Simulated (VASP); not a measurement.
A run of VASP 6.6.1:

File INCAR:

```
SYSTEM = Te
  ALGO = Normal
  EDIFF = 1E-6
  ENCUT = 520
  GGA = PE
  ISIF = 2
  ISMEAR = -1
  LASPH = .True.
  LCHARG = .False.
  LREAL = .False.
  LWAVE = .False.
  NBANDS = 9
  NELM = 80
  PREC = Accurate
  SIGMA = 0.1
```

KPOINTS

```
k-points
0
Gamma
  14 14 14
  0 0 0
```

The input POSCAR:

```
Te
1.0
    2.7981532877      0.0000000000      0.0000000000
    0.0000000000      2.7981532877      0.0000000000
    0.0000000000      0.0000000000      2.7981532877
Te
1
Direct
    0.0000000000      0.0000000000      0.0000000000
```

Potentials or basis: VASP PAW PBE potentials, release 64 (Te).

The run is started by

```bash
$ cat potpaw_PBE.64/Te/POTCAR > POTCAR
$ mpirun -np 1 vasp_std > vasp.out
```

Hardware: 1 thread of Intel(R) Xeon(R) 6975P-C (Granite Rapids), on a shared host.

How long does it take, and how much memory?

Run time: 14 s on 1 thread of Intel(R) Xeon(R) 6975P-C (Granite Rapids), with other jobs on the host, peak memory 0.15 GiB. Counts: scf iterations 11, k points 120.
